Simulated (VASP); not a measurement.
# BN (Cmcm) in VASP: relaxation of the atoms with LDA

Aim: the relaxation of the atoms of BN with LDA.

All numbers are computed with VASP 6.6.1; they aren't measurements. Logs are shortened: lines on timing, memory, paths and dates and some standing lists are left out, and cuts for length are marked.

## Step 1: The cell of the first run

The structure is orthorhombic, space group Cmcm (No. 63). Conventional cell: a = 2.306 Å, b = 4.310 Å, c = 6.257 Å, α = 90.00°, β = 90.00°, γ = 90.00°. Within 1.8 Å of B (site symmetry m2m) lie 3 N at 1.36 to 1.44 Å. N (site symmetry m2m) has 3 B at 1.36 to 1.44 Å within 1.8 Å.

## Step 2: Relaxation of the atoms, LDA (normal strain along x -0.0733, normal strain along z -0.0367)

Input file INCAR:

```
SYSTEM = BN
ALGO = Normal ; EDIFF = 1E-6
EDIFFG = -0.01 ; ENCUT = 520
GGA = CA ; IBRION = 2
ISIF = 2 ; ISMEAR = 0
LASPH = .TRUE. ; LCHARG = .FALSE.
LREAL = .FALSE. ; LWAVE = .FALSE.
NELM = 100 ; NSW = 50
PREC = Accurate ; SIGMA = 0.05
```

Input file KPOINTS:

```
k-points
0
G
  12 12 4
  0 0 0
```

Input file POSCAR:

```
BN
1.0
    2.3059555345      0.0000000000      0.0000000000
   -1.1529777672      2.1549757989      0.0000000000
    0.0000000000      0.0000000000      6.2568950294
B N
2 2
Direct
    0.3333333333      0.6666666667      0.2500000000
    0.6666666667      0.3333333333      0.7500000000
    0.3333333333      0.6666666667      0.7500000000
    0.6666666667      0.3333333333      0.2500000000
```

Potentials or basis: VASP PAW LDA potentials, release 64 (B, N).

Launch:

```bash
cat potpaw_LDA.64/B/POTCAR potpaw_LDA.64/N/POTCAR > POTCAR
mpirun -np 1 vasp_std > vasp.out
```

OUTCAR:

```text
SYSTEM = BN
   EDIFF = 1E-6
   EDIFFG = -0.01
   ENCUT = 520
   GGA = CA
   IBRION = 2
   ISIF = 2
   ISMEAR = 0
   LASPH = .TRUE.
   LREAL = .FALSE.
   NELM = 100
   NSW = 50
   PREC = Accurate

 ion  position               nearest neighbor table
   1  0.333  0.667  0.250-   4 1.36   4 1.36   4 1.44
   2  0.667  0.333  0.750-   3 1.36   3 1.36   3 1.44
   3  0.333  0.667  0.750-   2 1.36   2 1.36   2 1.44
   4  0.667  0.333  0.250-   1 1.36   1 1.36   1 1.44

  LATTYP: Found a base centered orthorhombic cell.
 ALAT       =     2.3059555345
 B/A-ratio  =     1.8690523444
 C/A-ratio  =     2.7133632613

  Lattice vectors:

 A1 = (   1.1529777672,  -2.1549757989,   0.0000000000)
 A2 = (   1.1529777673,   2.1549757989,   0.0000000000)
 A3 = (   0.0000000000,   0.0000000000,   6.2568950294)

Analysis of symmetry for initial positions (statically):
=====================================================================
 Subroutine PRICEL returns:
 Original cell was already a primitive cell.

 Routine SETGRP: Setting up the symmetry group for a
 base centered orthorhombic supercell.

 Subroutine GETGRP returns: Found  8 space group operations
 (whereof  4 operations were pure point group operations)
 out of a pool of  8 trial point group operations.

The static configuration has the point symmetry C_2h.
 The point group associated with its full space group is D_2h.

Analysis of symmetry for dynamics (positions and initial velocities):
=====================================================================
 Subroutine PRICEL returns:
 Original cell was already a primitive cell.

 Routine SETGRP: Setting up the symmetry group for a
 base centered orthorhombic supercell.

 Subroutine GETGRP returns: Found  8 space group operations
 (whereof  4 operations were pure point group operations)
 out of a pool of  8 trial point group operations.

The dynamic configuration has the point symmetry C_2h.
 The point group associated with its full space group is D_2h.

 Subroutine INISYM returns: Found  8 space group operations
 (whereof  4 operations are pure point group operations),
 and found     1 'primitive' translations

----------------------------------------------------------------------------------------

                                     Primitive cell

  volume of cell :      31.0923

  direct lattice vectors                    reciprocal lattice vectors
     2.305955534  0.000000000  0.000000000     0.433659706  0.232021167  0.000000000
    -1.152977767  2.154975799  0.000000000     0.000000000  0.464042334  0.000000000
     0.000000000  0.000000000  6.256895029     0.000000000  0.000000000  0.159823682

  length of vectors
     2.305955534  2.444029138  6.256895029     0.491827778  0.464042334  0.159823682

  position of ions in fractional coordinates (direct lattice)
     0.333333333  0.666666667  0.250000000
     0.666666667  0.333333333  0.750000000
     0.333333333  0.666666667  0.750000000
     0.666666667  0.333333333  0.250000000

  ion indices of the primitive-cell ions
   primitive index   ion index
                 1           1
                 2           2
                 3           3
                 4           4

----------------------------------------------------------------------------------------

 KPOINTS: k-points

Automatic generation of k-mesh.
 Grid dimensions read from file:
 generate k-points for:   12   12    4

 Generating k-lattice:

  Cartesian coordinates                     Fractional coordinates (reciprocal lattice)
     0.036138309  0.019335097  0.000000000     0.083333333 -0.000000000  0.000000000
     0.000000000  0.038670195  0.000000000     0.000000000  0.083333333  0.000000000
     0.000000000  0.000000000  0.039955920     0.000000000  0.000000000  0.250000000

  Length of vectors
     0.040985648  0.038670195  0.039955920

  Shift w.r.t. Gamma in fractional coordinates (k-lattice)
     0.000000000  0.000000000  0.000000000

 Subroutine IBZKPT returns following result:
 ===========================================

 Found    129 irreducible k-points:

 Following reciprocal coordinates:
            Coordinates               Weight
  0.000000  0.000000  0.000000      1.000000
  0.083333 -0.000000  0.000000      4.000000
  0.166667 -0.000000  0.000000      4.000000
  0.250000  0.000000  0.000000      4.000000
  0.333333  0.000000  0.000000      4.000000
  0.416667  0.000000  0.000000      4.000000
[... 16 lines left out ...]
  0.333333  0.166667  0.000000      4.000000
  0.416667  0.166667  0.000000      4.000000
 [... further k-points ...]
   k-points           NKPTS =    129   k-points in BZ     NKDIM =    129   number of bands    NBANDS=     12
   number of dos      NEDOS =    301   number of ions     NIONS =      4
   total plane-waves  NPLWV =  15552
   dimension x,y,z NGX =    18 NGY =   18 NGZ =   48
   dimension x,y,z NGXF=    36 NGYF=   36 NGZF=   96
   ions per type =               2   2
   NGX,Y,Z   is equivalent  to a cutoff of  12.98, 12.24, 12.75 a.u.
   NGXF,Y,Z  is equivalent  to a cutoff of  25.95, 24.49, 25.51 a.u.
 SYSTEM =  BN
   PREC   = accura    normal or accurate (medium, high low for compatibility)
   ISTART =      0    job   : 0-new  1-cont  2-samecut
   ICHARG =      2    charge: 1-file 2-atom 10-const
   ISPIN  =      1    spin polarized calculation?
   LNONCOLLINEAR =      F non collinear calculations
   LSORBIT =      F    spin-orbit coupling
   LASPH  =      T    aspherical Exc in radial PAW
   ENCUT  =  520.0 eV  38.22 Ry    6.18 a.u.   4.29  4.54 11.63*2*pi/ulx,y,z
   NELM   =    100;   NELMIN=  2; NELMDL= -5     # of ELM steps
   EDIFF  = 0.1E-05   stopping-criterion for ELM
   LREAL  =      F    real-space projection
   EDIFFG = -.1E-01   stopping-criterion for IOM
   NSW    =     50    number of steps for IOM
   IBRION =      2    ionic relax: 0-MD 1-quasi-New 2-CG
   NFREE  =      1    steps in history (QN), initial steepest desc. (CG)
   ISIF   =      2    stress and relaxation
   ISYM   =      2    0-nonsym 1-usesym 2-fastsym
   POTIM  = 0.5000    time-step for ionic-motion
   TEBEG  =    0.0;   TEEND  =   0.0 temperature during run
   PSTRESS=    0.0 pullay stress
   NELECT =      16.0000    total number of electrons
   NUPDOWN=      -1.0000    fix difference up-down
   EMIN   =  10.00;   EMAX   =-10.00  energy-range for DOS
   EFERMI =   0.00;   METHOD = LEGACY
   ISMEAR =     0;   SIGMA  =   0.05  broadening in eV -4-tet -1-fermi 0-gaus
   EFERMI_NEDOS =   21; number of points for ismear=-14 and -15
   IALGO  =     38    algorithm
   IMIX   =      4    mixing-type and parameters
     AMIX     =   0.40;   BMIX     =  1.00
     AMIX_MAG =   1.60;   BMIX_MAG =  1.00
  volume/ion in A,a.u.               =       7.77        52.46
  Fermi-wavevector in a.u.,A,eV,Ry     =   1.311890  2.479113 23.416380  1.721055
  Thomas-Fermi vector in A             =   2.442320
   LORBIT       =      0    0 simple, 1 ext, 2 COOP (PROOUT), +10 PAW based schemes
   GGA     = CA    functional components
   LHFCALC =     F    Hartree Fock is set to
   AEXX    =    0.0000 exact exchange contribution
   IVDW    =     0    specifies the selected vdW correction
   LEPSILON=     F    determine dielectric tensor
   LRPA    =     F    only Hartree local field effects (RPA)
 conjugate gradient relaxation of ions
 non-spin polarized calculation
 Gauss-broadening in eV      SIGMA  =   0.05
  energy-cutoff  :      520.00
  volume of cell :       31.09
 maximum number of plane-waves:       864
 NGX is ok and might be reduce to    18

--------------------------------------- Ionic step        1  -------------------------------------------

 number of electron      16.0000000 magnetization

 Free energy of the ion-electron system (eV)
  ---------------------------------------------------
  ext. energy  EPLUGINS =         0.00000000
  ---------------------------------------------------
  free energy    TOTEN  =       -37.89661976 eV

  energy without entropy =      -37.89661976  energy(sigma->0) =      -37.89661976

------------------------ aborting loop because EDIFF is reached ----------------------------------------

  FORCE on cell =-STRESS in cart. coord.  units (eV):
  Direction    XX          YY          ZZ          XY          YZ          ZX
  --------------------------------------------------------------------------------------
  -------------------------------------------------------------------------------------
  Total       18.2023159      3.7032673      0.2734576      0.0000000      0.0000000      0.0000000
  in kB      937.9615457    190.8285905     14.0912155      0.0000000      0.0000000      0.0000000
  external PRESSURE =     380.9604506 kB  Pullay stress =       0.0000000 kB
[... 95 lines left out ...]
  FREE ENERGIE OF THE ION-ELECTRON SYSTEM (eV)
  ---------------------------------------------------
  free  energy   TOTEN  =       -37.9448990831 eV

  energy  without entropy=      -37.9448990831  energy(sigma->0) =      -37.94489908

[... ionic steps 4 to 25 ...]

--------------------------------------- Ionic step       26  -------------------------------------------

 number of electron      15.9999999 magnetization

------------------------ aborting loop because EDIFF is reached ----------------------------------------
[... 71 lines left out ...]
--------------------------------------- Ionic step       28  -------------------------------------------

 number of electron      15.9999999 magnetization

 Free energy of the ion-electron system (eV)
  ---------------------------------------------------
  ext. energy  EPLUGINS =         0.00000000
  ---------------------------------------------------
  free energy    TOTEN  =       -37.94580968 eV

  energy without entropy =      -37.94580968  energy(sigma->0) =      -37.94580968

 E-fermi :   3.7847     XC(G=0): -11.1884

 val. band max:        3.4786272416   @ k =   0.4167   0.2500   0.0000
 cond. band min:       7.1724753438   @ k =   0.0000   0.5000   0.0000
 fundamental gap:      3.6938481022
 Fermi energy:         3.7847343350

 k-point     1 :       0.0000    0.0000    0.0000
  band No.  band energies     occupation
      1     -15.1904      2.00000
      2     -14.7239      2.00000
      3      -4.0240      2.00000
      4      -1.2212      2.00000
      5       1.4558      2.00000
      6       1.5210      2.00000
      7       2.8440      2.00000
      8       2.8890      2.00000
      9       8.5731      0.00000
     10      14.5449      0.00000
     11      14.8395      0.00000
     12      15.3746      0.00000
[... 331 lines left out ...]
 k-point    24 :       0.4167    0.1667    0.0000
  band No.  band energies     occupation
      1     -10.9946      2.00000
      2     -10.9032      2.00000
      3      -5.7408      2.00000
      4      -5.6222      2.00000
      5      -2.7515      2.00000
      6      -2.6547      2.00000
      7       2.1728      2.00000
      8       3.3374      2.00000
      9       7.9227      0.00000
     10       9.3503      0.00000
     11      15.2022      0.00000
     12      15.7471      0.00000

 [... further k-points ...]
[... 5 lines left out ...]
  --------------------------------------------------------------------------------------
  -------------------------------------------------------------------------------------
  Total       16.5867557      4.4429698      0.2623566      0.0000000      0.0000000      0.0000000
  in kB      854.7120671    228.9453104     13.5191818      0.0000000      0.0000000      0.0000000
  external PRESSURE =     365.7255198 kB  Pullay stress =       0.0000000 kB
[... 19 lines left out ...]
  FREE ENERGIE OF THE ION-ELECTRON SYSTEM (eV)
  ---------------------------------------------------
  free  energy   TOTEN  =       -37.9458096828 eV

  energy  without entropy=      -37.9458096828  energy(sigma->0) =      -37.94580968

 reached required accuracy - stopping structural energy minimisation
```

Wall time 4.3 min (1 thread of Intel Xeon Platinum 8488C (Sapphire Rapids), shared host); peak memory 0.16 GiB.

Results:

| Item | Value |
| --- | --- |
| Free energy | -37.9458 eV |
| Energy gained by relaxing | 12.3 meV/atom |
| Ionic steps | 28 |
| Pressure after relaxing | 36.6 GPa |
| Largest force after relaxing | 0.004 eV/Å |
| Band gap on the k mesh | 3.69 eV (least direct gap 4.51 eV) |

Forces on the atoms (eV/Å):
```
B    0.000 -0.003  0.000
B    0.000  0.003  0.000
N    0.000 -0.004  0.000
N    0.000  0.004  0.000
```

Stress tensor (GPa, compression positive):
```
85.47  0.00  0.00
 0.00 22.89  0.00
 0.00  0.00  1.35
```

Step by step:
| step | energy change (eV) | largest force (eV/Å) | pressure (GPa) |
| --- | --- | --- | --- |
| 1 | 0.0000 | 1.6114 | 38.10 |
| 2 | 0.9155 | 8.1547 | 41.85 |
| 3 | -0.0483 | 0.0241 | 36.58 |
| 4 | -0.0483 | 0.0265 | 36.59 |
| 5 | -0.0483 | 0.0258 | 36.59 |
| 6 | -0.0483 | 0.0222 | 36.59 |
| 7 | -0.0484 | 0.0158 | 36.58 |
| 8 | -0.0485 | 0.0104 | 36.57 |
| 9 | -0.0487 | 0.0316 | 36.56 |
| 10 | -0.0487 | 0.0342 | 36.60 |
| 11 | -0.0487 | 0.0147 | 36.58 |
| 12 | -0.0487 | 0.0124 | 36.58 |
| 13 | -0.0487 | 0.0141 | 36.58 |
| 14 | -0.0488 | 0.0200 | 36.58 |
| 15 | -0.0488 | 0.0311 | 36.59 |
| 16 | -0.0488 | 0.0539 | 36.61 |
| 17 | -0.0488 | 0.0994 | 36.63 |
| 18 | -0.0488 | 0.0711 | 36.62 |
| 19 | -0.0488 | 0.0703 | 36.62 |
| 20 | -0.0488 | 0.0700 | 36.62 |
| 21 | -0.0488 | 0.0696 | 36.62 |
| 22 | -0.0488 | 0.0686 | 36.62 |
| 23 | -0.0489 | 0.0663 | 36.62 |
| 24 | -0.0489 | 0.0623 | 36.61 |
| 25 | -0.0490 | 0.0541 | 36.61 |
| 26 | -0.0491 | 0.0400 | 36.60 |
| 27 | -0.0492 | 0.0114 | 36.58 |
| 28 | -0.0492 | 0.0040 | 36.57 |

Final structure:
```cif
data_structure
_symmetry_space_group_name_H-M 'P 1'
_symmetry_Int_Tables_number 1
_cell_length_a 2.3060
_cell_length_b 2.4440
_cell_length_c 6.2569
_cell_angle_alpha 90.000
_cell_angle_beta 90.000
_cell_angle_gamma 118.148
_cell_volume 31.09
loop_
_atom_site_label
_atom_site_type_symbol
_atom_site_fract_x
_atom_site_fract_y
_atom_site_fract_z
_atom_site_occupancy
B1 B 0.32388 0.64776 0.25000 1
B2 B 0.67612 0.35224 0.75000 1
N1 N 0.34968 0.69936 0.75000 1
N2 N 0.65032 0.30064 0.25000 1
```

Caveat: the cell differs from its parent crystal (normal strain along x -0.0733, normal strain along z -0.0367). A k mesh can miss the band edges.
